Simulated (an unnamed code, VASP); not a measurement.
## One calculation of PtW2, two programs

Contents of INCAR:

```
PREC = Accurate
ENCUT = 570
EDIFF = 1E-7
ISMEAR = 0
SIGMA = 0.1
LREAL = F
LASPH = T
NELM = 120
ALGO = Normal
ISIF = 3
LWAVE = F
LCHARG = F
GGA = PE
IBRION = 2
NSW = 90
EDIFFG = -0.04
GGA_COMPAT = F
NELMIN = 4
```

Contents of KPOINTS:

```
Automatic mesh
0
Gamma
  4 4 4
```

The input POSCAR:

```
PtW2
1.0
    0.0000000000      3.6253761436      3.6253761436
    3.6253761436      0.0000000000      3.6253761436
    3.6253761436      3.6253761436      0.0000000000
Pt W
2 4
Direct
    0.0000000000      0.0000000000      0.0000000000
    0.2500000000      0.2500000000      0.2500000000
    0.6250000000      0.6250000000      0.6250000000
    0.1250000000      0.6250000000      0.6250000000
    0.6250000000      0.6250000000      0.1250000000
    0.6250000000      0.1250000000      0.6250000000
```

Input for the unnamed code:

```yaml
crystal:
  lattice:
    - [0.0, 3.6253761436, 3.6253761436]
    - [3.6253761436, 0.0, 3.6253761436]
    - [3.6253761436, 3.6253761436, 0.0]
  atoms:
    - { symbol: Pt, position: [0.0, 0.0, 0.0] }
    - { symbol: Pt, position: [0.25, 0.25, 0.25] }
    - { symbol: W, position: [0.625, 0.625, 0.625] }
    - { symbol: W, position: [0.125, 0.625, 0.625] }
    - { symbol: W, position: [0.625, 0.625, 0.125] }
    - { symbol: W, position: [0.625, 0.125, 0.625] }
basis:
  ecutwfc: 420
kpoints:
  mp_grid: { grid: [4, 4, 4] }
hamiltonian:
  xc: pbe
scf:
  occupations: { method: gaussian, width: 0.1 }
  lower_state_search: "off"
output:
  forces: true
  stress: true
  eigenvalues: true
relax:
  adjacent_minimum: "off"
  f_tol: 0.04
  max_steps: 70
  cell: { stress_tol: 0.4 }
```

Alike in both runs: task relaxation of cell and atoms; functional PBE; k mesh 4 × 4 × 4; occupations gaussian, width 0.1 eV; no spin polarisation.

```csv
,VASP,unnamed code
version,VASP 6.6.1,unnamed code
potentials or method,"VASP PAW PBE potentials, release 64 (Pt_sv_GW, W_sv)","scalar-relativistic, plane waves, PAW"
plane-wave cutoff (eV),570,420
valence electrons in the cell,92,92
```

|  | VASP | unnamed code | unnamed code less VASP |
| --- | --- | --- | --- |
| gap on the k mesh at the Fermi level, each at its own relaxed structure (eV) | none | none | - |
| relaxed volume (Å³/atom) | 16.75 | 16.75 | -0.001 |
| relaxed length of the cell vector where the two differ most in proportion (Å) | 5.219 | 5.219 | -0.0002 |

A gap of «none» marks a metal or a gap that the smearing closes.

The k mesh is coarse, so the values compare programs but aren't converged. Spin-orbit coupling is off throughout.

Run times:

|  | unnamed code | VASP |
| --- | --- | --- |
| wall time | 7 s | not given |
| run on | 1 thread | 1 core |
| processor | Intel Xeon 6975P-C (Granite Rapids) | Intel Xeon Platinum 8259CL (Skylake/Cascade Lake) |
| launch command | `dft run input.yaml --threads 1 --pin off --max-ram 2560MiB --backend cpu --events-out ev --progress --plain --runs-dir out` | `mpirun -np 1 vasp_std > vasp.out` |

Each run was timed once on a host shared with other jobs, which can slow it. The unnamed code's time covers its whole relaxation, of 5 steps. The unnamed code was a development build. These times show the scale of the cost.
